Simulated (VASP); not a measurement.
Set up this calculation in VASP 6.6.1, as the native input.

- Task: single point
- Functional: PBE
- Potentials or basis: VASP PAW PBE potentials, release 64 (Ti_sv, B)
- Cutoff: 500 eV
- k mesh: 6 × 6 × 6
- Occupations: gaussian, width 0.1 eV
- Spin: no spin polarisation
- Dipole correction: no
- Further INCAR settings: ALGO = Normal; EDIFF = 1e-06; NBANDS = 14

The structure of TiB lies in POSCAR:

```
TiB
1.0
    0.0000000000      2.2647039368      2.2647039368
    2.2647039368      0.0000000000      2.2647039368
    2.2647039368      2.2647039368      0.0000000000
Ti B
1 1
Direct
    0.0000000000      0.0000000000      0.0000000000
    0.5000000000      0.5000000000      0.5000000000
```

The cell was generated, and may not be a known phase.

These files were run (other wordings do the same):

INCAR

```
PREC = Accurate ; ENCUT = 500
EDIFF = 1E-6 ; ISMEAR = 0
SIGMA = 0.1 ; LREAL = F
LASPH = T ; NELM = 120
ALGO = Normal ; ISIF = 2
LWAVE = F ; LCHARG = F
GGA = PE ; NBANDS = 14
GGA_COMPAT = F
```

KPOINTS

```
regular mesh
0
Gamma
  6 6 6
```

Potentials or basis: VASP PAW PBE potentials, release 64 (Ti_sv, B).

Run with:

```sh
$ cat potpaw_PBE.64/Ti_sv/POTCAR potpaw_PBE.64/B/POTCAR > POTCAR
$ mpirun -np 1 vasp_std > vasp.out
```

It gave:

The pressure is 0.3 GPa and the band gap on the k mesh is zero (an odd number of electrons rules out a gap without spin polarisation).

Caveat: the k points lie up to 0.40 Å⁻¹ apart, too coarse for converged energies and pressures of a metal; an odd number of electrons without spin polarisation forces a metal; a magnetic or distorted state may lie lower.

Run time: 5.8 s on 1 thread of Intel Xeon 8481C, on a shared host, peak memory 0.13 GiB.
